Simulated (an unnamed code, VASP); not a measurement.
## Si2P: VASP beside the unnamed code

```xyz
6
Lattice="3.4511 0.0000 0.0000 0.0000 3.4511 0.0000 0.0000 0.0000 8.4172" Properties=species:S:1:pos:R:3 pbc="T T T"
Si    0.0000    0.0000    0.0000
Si    1.7255    1.7255    0.0000
Si    0.0000    1.7255    3.0091
Si    1.7255    0.0000    5.4081
P     0.0000    1.7255    5.3651
P     1.7255    0.0000    3.0520
```

Change from the starting cell: species swapped into the Fe2As type (P4/nmm, No. 129).

Alike in both runs: functional PBE; k mesh 6 × 6 × 4; occupations gaussian, width 0.1 eV; no spin polarisation.

The unnamed code relaxed the structure, and its values are those at the end. VASP's run is a single point on that final structure, the one shown.

```csv
,VASP,unnamed code
version,VASP 6.6.1,unnamed code
potentials or method,"VASP PAW PBE potentials, release 64 (Si, P)","scalar-relativistic, plane waves, PAW"
plane-wave cutoff (eV),520,420
valence electrons in the cell,26,26
```

The unnamed code gave:

* gap on the k mesh at the Fermi level (eV): none
* pressure (GPa): 0.1
* rms of the force components (eV/Å): 0.001

Problem. What did VASP give for the same quantities?

Solution. gap on the k mesh at the Fermi level (eV): none; pressure (GPa): 0.0; rms of the force components (eV/Å): 0.004.

A gap of «none» marks a metal or a gap that the smearing closes. The functional is the same, so the differences come from potentials, cutoffs and numerics.

Run times:

|  | VASP | unnamed code |
| --- | --- | --- |
| wall time | not given | 101 s |
| run on | 1 core | 1 thread |
| processor | Intel Xeon Platinum 8375C (Ice Lake) | AMD EPYC 7R43 (Zen 3) |
| launch command | `mpirun -np 1 vasp_std > vasp.out` | `dft run input.yaml --threads 1 --pin off --max-ram 2560MiB --backend cpu --events-out ev --progress --plain --runs-dir out` |

Each time is that of a single run on a host shared with other jobs, which can slow it. The unnamed code's time covers its whole relaxation, of 20 steps. The unnamed code was a development build.
